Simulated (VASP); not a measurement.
Input of a VASP 6.6.1 run:

Contents of INCAR:

```
SYSTEM = In3As
  PREC = Accurate
  ENCUT = 500
  EDIFF = 1E-7
  ISMEAR = 1
  SIGMA = 0.02
  LREAL = .False.
  LASPH = .True.
  NELM = 120
  ALGO = Normal
  ISIF = 3
  LWAVE = .False.
  LCHARG = .False.
  GGA = PE
  IBRION = 2
  NSW = 60
  EDIFFG = -0.02
  PSTRESS = 450.0
  GGA_COMPAT = .False.
  NELMIN = 4
```

File KPOINTS:

```
regular mesh
0
Gamma
  4 4 4
  0 0 0
```

The input POSCAR:

```
In3As
1.0
    4.6700000000      0.0000000000      0.0000000000
    0.0000000000      4.6700000000      0.0000000000
    0.0000000000      0.0000000000      4.6700000000
As In
1 3
Direct
    0.0000000000      0.0000000000      0.0000000000
    0.0000000000      0.5000000000      0.5000000000
    0.5000000000      0.0000000000      0.5000000000
    0.5000000000      0.5000000000      0.0000000000
```

Potentials or basis: VASP PAW PBE potentials, release 64 (As, In_d).

Launch:

```sh
$ cat potpaw_PBE.64/As/POTCAR potpaw_PBE.64/In_d/POTCAR > POTCAR
$ mpirun -np 1 vasp_std > vasp.out
```

**Question.** What does it give for the space group after relaxing (to 0.1 Å)?

**Answer.** Pm-3m (No. 221).

**Question.** Estimate the relaxed cell.

**Answer.** a = 4.095 Å, b = 4.095 Å, c = 4.095 Å, α = 90.00°, β = 90.00°, γ = 90.00°.

**Question.** Predict the relaxed volume.

**Answer.** 17.16 Å³/atom.

The path:
```tsv
step	energy change (eV)	largest force (eV/Å)	pressure (GPa)	volume (Å³)
1	0.0000	0.0000	-0.12	101.85
2	84.6470	0.0000	1266.06	28.50
3	0.2325	0.0000	7.11	90.01
4	0.7217	0.0000	14.82	82.55
5	4.0824	0.0000	56.41	65.55
6	2.9408	0.0000	42.98	69.25
7	3.1028	0.0000	44.95	68.66
```

Caveat: the cell is relaxed towards a set pressure, so the run minimises the enthalpy, not the energy; the volume moved by over 15 % at a fixed basis, so the end points are rough.

Run time: the PBE cell relaxation behind this (4 atoms in its input) needed 3.3 min (wall time) on one MPI rank of Intel Xeon (Emerald Rapids). The host was shared with other jobs.
